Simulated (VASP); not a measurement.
# ZnSe (F-43m) in VASP: single point with r2SCAN

Aim: the single point of ZnSe with r2SCAN.

All numbers are computed with VASP 6.6.1; they aren't measurements. Logs are shortened: lines on timing, memory, paths and dates and some standing lists are left out, and cuts for length are marked.

## (1) The cell of the first run

The structure is cubic, space group F-43m (No. 216). The conventional cell has a = 5.666 Å, b = 5.666 Å, c = 5.666 Å, α = 90.00°, β = 90.00°, γ = 90.00°. Within 3.2 Å of Zn (site symmetry -43m) lie 4 Se at 2.45 Å. Within 3.2 Å of Se (site symmetry -43m) lie 4 Zn at 2.45 Å.

## (2) Single point, r2SCAN

POSCAR

```
ZnSe
1.0
    0.0000000000      2.8329613675      2.8329613675
    2.8329613675      0.0000000000      2.8329613675
    2.8329613675      2.8329613675      0.0000000000
Zn Se
1 1
Direct
    0.0000000000      0.0000000000      0.0000000000
    0.2500000000      0.2500000000      0.2500000000
```

INCAR.step1

```
SYSTEM = ZnSe
ALGO = Normal ; EDIFF = 1E-5
ENCUT = 550 ; GGA = PE
GGA_COMPAT = .False. ; ISMEAR = 0
LASPH = .True. ; LCHARG = .False.
LREAL = .False. ; LWAVE = .True.
NBANDS = 16 ; NELM = 120
PREC = Accurate ; SIGMA = 0.02
```

INCAR.step2

```
SYSTEM = ZnSe
ALGO = Normal ; EDIFF = 1E-6
ENCUT = 550 ; GGA_COMPAT = .False.
ISIF = 2 ; ISMEAR = 0
ISTART = 1 ; LASPH = .True.
LCHARG = .False. ; LMIXTAU = .True.
LREAL = .False. ; LWAVE = .False.
METAGGA = R2SCAN ; NBANDS = 16
NELM = 120 ; PREC = Accurate
SIGMA = 0.02
```

KPOINTS

```
k-points
0
Gamma
  8 8 8
  0 0 0
```

Potentials or basis: VASP PAW PBE potentials, release 64 (Zn, Se).

On the command line:

```sh
$ cat potpaw_PBE.64/Zn/POTCAR potpaw_PBE.64/Se/POTCAR > POTCAR
$ cp INCAR.step1 INCAR
$ mpirun -np 1 vasp_std > vasp.out
$ cp INCAR.step2 INCAR
$ mpirun -np 1 vasp_std > vasp.out
```

OUTCAR:

```text
SYSTEM = ZnSe
   EDIFF = 1E-6
   ENCUT = 550
   ISIF = 2
   ISMEAR = 0
   ISTART = 1
   LASPH = .True.
   LREAL = .False.
   METAGGA = R2SCAN
   NELM = 120
   PREC = Accurate

 ion  position               nearest neighbor table
   1  0.000  0.000  0.000-   2 2.45   2 2.45   2 2.45   2 2.45
   2  0.250  0.250  0.250-   1 2.45   1 2.45   1 2.45   1 2.45

  LATTYP: Found a face centered cubic cell.
 ALAT       =     5.6659227350

  Lattice vectors:

 A1 = (   0.0000000000,   2.8329613675,   2.8329613675)
 A2 = (   2.8329613675,   0.0000000000,   2.8329613675)
 A3 = (   2.8329613675,   2.8329613675,   0.0000000000)

Analysis of symmetry for initial positions (statically):
=====================================================================
 Subroutine PRICEL returns:
 Original cell was already a primitive cell.

 Routine SETGRP: Setting up the symmetry group for a
 face centered cubic supercell.

 Subroutine GETGRP returns: Found 24 space group operations
 (whereof 24 operations were pure point group operations)
 out of a pool of 48 trial point group operations.

The static configuration has the point symmetry T_d .

Analysis of symmetry for dynamics (positions and initial velocities):
=====================================================================
 Subroutine PRICEL returns:
 Original cell was already a primitive cell.

 Routine SETGRP: Setting up the symmetry group for a
 face centered cubic supercell.

 Subroutine GETGRP returns: Found 24 space group operations
 (whereof 24 operations were pure point group operations)
 out of a pool of 48 trial point group operations.

The dynamic configuration has the point symmetry T_d .

 Subroutine INISYM returns: Found 24 space group operations
 (whereof 24 operations are pure point group operations),
 and found     1 'primitive' translations

----------------------------------------------------------------------------------------

                                     Primitive cell

  volume of cell :      45.4728

  direct lattice vectors                    reciprocal lattice vectors
     0.000000000  2.832961367  2.832961367    -0.176493759  0.176493759  0.176493759
     2.832961367  0.000000000  2.832961367     0.176493759 -0.176493759  0.176493759
     2.832961367  2.832961367  0.000000000     0.176493759  0.176493759 -0.176493759

  length of vectors
     4.006412388  4.006412388  4.006412388     0.305696157  0.305696157  0.305696157

  position of ions in fractional coordinates (direct lattice)
     0.000000000  0.000000000  0.000000000
     0.250000000  0.250000000  0.250000000

  ion indices of the primitive-cell ions
   primitive index   ion index
                 1           1
                 2           2

----------------------------------------------------------------------------------------

 KPOINTS: k-points

Automatic generation of k-mesh.
 Grid dimensions read from file:
 generate k-points for:    8    8    8

 Generating k-lattice:

  Cartesian coordinates                     Fractional coordinates (reciprocal lattice)
    -0.022061720  0.022061720  0.022061720     0.125000000  0.000000000  0.000000000
     0.022061720 -0.022061720  0.022061720     0.000000000  0.125000000  0.000000000
     0.022061720  0.022061720 -0.022061720     0.000000000  0.000000000  0.125000000

  Length of vectors
     0.038212020  0.038212020  0.038212020

  Shift w.r.t. Gamma in fractional coordinates (k-lattice)
     0.000000000  0.000000000  0.000000000

 Subroutine IBZKPT returns following result:
 ===========================================

 Found     29 irreducible k-points:

 Following reciprocal coordinates:
            Coordinates               Weight
  0.000000  0.000000  0.000000      1.000000
  0.125000  0.000000  0.000000      8.000000
  0.250000  0.000000  0.000000      8.000000
  0.375000  0.000000  0.000000      8.000000
  0.500000  0.000000  0.000000      4.000000
  0.125000  0.125000  0.000000      6.000000
[... 16 lines left out ...]
  0.500000  0.250000  0.125000     48.000000
 -0.375000  0.250000  0.125000     24.000000
 [... further k-points ...]
   k-points           NKPTS =     29   k-points in BZ     NKDIM =     29   number of bands    NBANDS=     16
   number of dos      NEDOS =    301   number of ions     NIONS =      2
   total plane-waves  NPLWV =  32768
   dimension x,y,z NGX =    32 NGY =   32 NGZ =   32
   dimension x,y,z NGXF=    64 NGYF=   64 NGZF=   64
   ions per type =               1   1
   NGX,Y,Z   is equivalent  to a cutoff of  13.28, 13.28, 13.28 a.u.
   NGXF,Y,Z  is equivalent  to a cutoff of  26.56, 26.56, 26.56 a.u.
 SYSTEM =  ZnSe
   PREC   = accura    normal or accurate (medium, high low for compatibility)
   ISTART =      1    job   : 0-new  1-cont  2-samecut
   ICHARG =      0    charge: 1-file 2-atom 10-const
   ISPIN  =      1    spin polarized calculation?
   LNONCOLLINEAR =      F non collinear calculations
   LSORBIT =      F    spin-orbit coupling
   LASPH  =      T    aspherical Exc in radial PAW
   ENCUT  =  550.0 eV  40.42 Ry    6.36 a.u.   7.66  7.66  7.66*2*pi/ulx,y,z
   NELM   =    120;   NELMIN=  2; NELMDL=  0     # of ELM steps
   EDIFF  = 0.1E-05   stopping-criterion for ELM
   LREAL  =      F    real-space projection
   EDIFFG = 0.1E-04   stopping-criterion for IOM
   NSW    =      0    number of steps for IOM
   IBRION =     -1    ionic relax: 0-MD 1-quasi-New 2-CG
   NFREE  =      0    steps in history (QN), initial steepest desc. (CG)
   ISIF   =      2    stress and relaxation
   ISYM   =      2    0-nonsym 1-usesym 2-fastsym
   POTIM  = 0.5000    time-step for ionic-motion
   TEBEG  =    0.0;   TEEND  =   0.0 temperature during run
   PSTRESS=    0.0 pullay stress
   NELECT =      18.0000    total number of electrons
   NUPDOWN=      -1.0000    fix difference up-down
   EMIN   =  10.00;   EMAX   =-10.00  energy-range for DOS
   EFERMI =   0.00;   METHOD = LEGACY
   ISMEAR =     0;   SIGMA  =   0.02  broadening in eV -4-tet -1-fermi 0-gaus
   EFERMI_NEDOS =   21; number of points for ismear=-14 and -15
   IALGO  =     38    algorithm
   IMIX   =      4    mixing-type and parameters
     AMIX     =   0.40;   BMIX     =  1.00
     AMIX_MAG =   1.60;   BMIX_MAG =  1.00
  volume/ion in A,a.u.               =      22.74       153.43
  Fermi-wavevector in a.u.,A,eV,Ry     =   1.202029  2.271506 19.658707  1.444874
  Thomas-Fermi vector in A             =   2.337822
   LORBIT       =      0    0 simple, 1 ext, 2 COOP (PROOUT), +10 PAW based schemes
   METAGGA = R2SCAN    functional components
   LHFCALC =     F    Hartree Fock is set to
   AEXX    =    0.0000 exact exchange contribution
   IVDW    =     0    specifies the selected vdW correction
   LEPSILON=     F    determine dielectric tensor
   LRPA    =     F    only Hartree local field effects (RPA)
 non-spin polarized calculation
 Gauss-broadening in eV      SIGMA  =   0.02
  energy-cutoff  :      550.00
  volume of cell :       45.47
 maximum number of plane-waves:      1363
   NGX = 15   NGY = 15   NGZ = 15

 number of electron      17.9999990 magnetization

 Free energy of the ion-electron system (eV)
  ---------------------------------------------------
  ext. energy  EPLUGINS =         0.00000000
  ---------------------------------------------------
  free energy    TOTEN  =       -24.90922840 eV

  energy without entropy =      -24.90922840  energy(sigma->0) =      -24.90922840

 E-fermi :   1.4298     XC(G=0):  -9.9242

 val. band max:        1.3057943212   @ k =   0.0000   0.0000   0.0000
 cond. band min:       3.1767060731   @ k =   0.0000   0.0000   0.0000
 fundamental gap:      1.8709117519
 Fermi energy:         1.4298026732

 k-point     1 :       0.0000    0.0000    0.0000
  band No.  band energies     occupation
      1     -12.4136      2.00000
      2      -5.3916      2.00000
      3      -5.3916      2.00000
      4      -5.3916      2.00000
      5      -4.9829      2.00000
      6      -4.9829      2.00000
[... 8 lines left out ...]
     15      13.3355      0.00000
     16      13.3355      0.00000

 k-point     2 :       0.1250    0.0000    0.0000
  band No.  band energies     occupation
      1     -12.3093      2.00000
      2      -5.3824      2.00000
      3      -5.3748      2.00000
      4      -5.3748      2.00000
      5      -4.9842      2.00000
      6      -4.9842      2.00000
[... 8 lines left out ...]
     15      12.5419      0.00000
     16      12.7904      0.00000

 k-point     3 :       0.2500    0.0000    0.0000
  band No.  band energies     occupation
      1     -12.0387      2.00000
      2      -5.3374      2.00000
      3      -5.3374      2.00000
      4      -5.3200      2.00000
      5      -4.9828      2.00000
      6      -4.9828      2.00000
[... 8 lines left out ...]
     15      12.3118      0.00000
     16      12.6311      0.00000

 k-point     4 :       0.3750    0.0000    0.0000
  band No.  band energies     occupation
      1     -11.7350      2.00000
      2      -5.3063      2.00000
      3      -5.3063      2.00000
      4      -5.1124      2.00000
      5      -4.9728      2.00000
      6      -4.9728      2.00000
[... 8 lines left out ...]
     15      13.4999      0.00000
     16      13.4999      0.00000
[... 324 lines left out ...]
 k-point    22 :       0.3750    0.2500    0.1250
  band No.  band energies     occupation
      1     -11.8269      2.00000
      2      -5.3392      2.00000
      3      -5.2817      2.00000
      4      -5.2521      2.00000
      5      -4.9979      2.00000
      6      -4.9581      2.00000
[... 8 lines left out ...]
     15      14.2527      0.00000
     16      15.5114      0.00000

 k-point    23 :       0.5000    0.2500    0.1250
  band No.  band energies     occupation
      1     -11.5733      2.00000
      2      -5.2859      2.00000
      3      -5.2545      2.00000
      4      -5.1066      2.00000
      5      -4.9706      2.00000
      6      -4.9230      2.00000
[... 8 lines left out ...]
     15      14.6532      0.00000
     16      15.7098      0.00000

 k-point    24 :      -0.3750    0.2500    0.1250
  band No.  band energies     occupation
      1     -11.4605      2.00000
      2      -5.2762      2.00000
      3      -5.2398      2.00000
      4      -5.0178      2.00000
      5      -4.9768      2.00000
      6      -4.7766      2.00000
[... 8 lines left out ...]
     15      14.7477      0.00000
     16      15.6308      0.00000

 [... further k-points ...]
[... 5 lines left out ...]
  --------------------------------------------------------------------------------------
  -------------------------------------------------------------------------------------
  Total        0.0212137      0.0212137      0.0212137      0.0000000     -0.0000000      0.0000000
  in kB        0.7474367      0.7474367      0.7474367      0.0000000     -0.0000000      0.0000000
  external PRESSURE =       0.7474367 kB  Pullay stress =       0.0000000 kB

 VOLUME and BASIS-vectors are now :
 -----------------------------------------------------------------------------
  energy-cutoff  :      550.00
  volume of cell :       45.47
      direct lattice vectors                 reciprocal lattice vectors
     0.000000000  2.832961367  2.832961367    -0.176493759  0.176493759  0.176493759
     2.832961367  0.000000000  2.832961367     0.176493759 -0.176493759  0.176493759
     2.832961367  2.832961367  0.000000000     0.176493759  0.176493759 -0.176493759

 POSITION                                       TOTAL-FORCE (eV/Angst)
 -----------------------------------------------------------------------------------
      0.00000      0.00000      0.00000         0.000000     -0.000000     -0.000000
      1.41648      1.41648      1.41648        -0.000000      0.000000      0.000000
 -----------------------------------------------------------------------------------
    total drift:                                0.000000      0.000000     -0.000000

  FREE ENERGIE OF THE ION-ELECTRON SYSTEM (eV)
  ---------------------------------------------------
  free  energy   TOTEN  =       -24.9092284002 eV

  energy  without entropy=      -24.9092284002  energy(sigma->0) =      -24.90922840
```

It took 87 s on 1 thread of Intel Xeon (Emerald Rapids), shared host; peak memory 0.2 GiB.

Results:

```yaml
Free_energy: -24.9092 eV
Pressure: 0.1 GPa
Band_gap_on_the_k_mesh: 1.87 eV
```

Levels at points of the mesh, in eV from the valence-band top:
```tsv
k point	band 6	band 7	band 8	band 9	band 10	band 11	band 12	band 13
(0.00, 0.00, 0.00)	-6.29	0.00	0.00	0.00	1.87	6.32	6.32	6.32
(0.50, 0.00, 0.00)	-6.13	-5.31	-0.88	-0.88	3.05	6.87	6.87	9.08
(0.50, 0.50, 0.00)	-6.11	-4.79	-2.24	-2.24	3.33	3.87	11.51	12.07
```

Caveat: the PAW data sets were made with another functional, which shifts forces and pressure a little.
